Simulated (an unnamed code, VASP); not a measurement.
**Two plane-wave programs on Na3B**

```
Na B
1.0
     4.77720   -0.00145   -0.00128
    -2.38985    4.13476   -0.00113
     0.00217    0.00424   10.98046
Na B
6 2
Direct
  0.33334 0.66660 0.43814
  0.33333 0.66671 0.06172
  0.66666 0.33336 0.93825
  0.66669 0.33337 0.56189
  0.00008 0.99950 0.24998
  0.99996 0.00051 0.75001
  0.99997 0.99999 0.00000
  0.99997 0.99996 0.50001
```

Change from the starting cell: cell x2, atoms moved at random (sigma 0.05 Å) and cell strained at random (1.5 %), then relaxed without symmetry.

Alike in both runs: functional PBE; k mesh 6 × 6 × 2; occupations gaussian, width 0.2 eV; no spin polarisation.

The unnamed code relaxed the structure, and its values are those at the end. VASP's run is a single point on that final structure, the one shown.

|  | VASP | unnamed code |
| --- | --- | --- |
| version | VASP 6.6.1 | unnamed code |
| potentials or method | VASP PAW PBE potentials, release 64 (Na_pv, B) | scalar-relativistic, plane waves, PAW |
| plane-wave cutoff (eV) | 520 | 420 |
| valence electrons in the cell | 48 | 60 |

```csv
,VASP,unnamed code,unnamed code less VASP
gap on the k mesh at the Fermi level (eV),none,none,-
pressure (GPa),0.0,0.0,-0.01
```

A gap of «none» marks a metal or a gap that the smearing closes. The functional is the same, so the differences come from potentials, cutoffs and numerics. VASP's potentials hold 48 valence electrons a cell and the unnamed code's 60, so a difference there can come from the potentials and not from the codes.

Cost of the runs:

|  | unnamed code | VASP |
| --- | --- | --- |
| wall time | 117 s | not given |
| run on | 1 thread | 1 core |
| processor | AMD EPYC 9R14 (Zen 4) | Intel Xeon 6975P-C (Granite Rapids) |
| launch command | `dft run input.yaml --threads 1 --pin off --max-ram 2560MiB --backend cpu --events-out ev --progress --plain --runs-dir out` | `mpirun -np 1 vasp_std > vasp.out` |

Each run was timed once on a host shared with other jobs, which can slow it. The unnamed code's time covers its whole relaxation, of 10 steps. The unnamed code was a development build. These times show the scale of the cost.
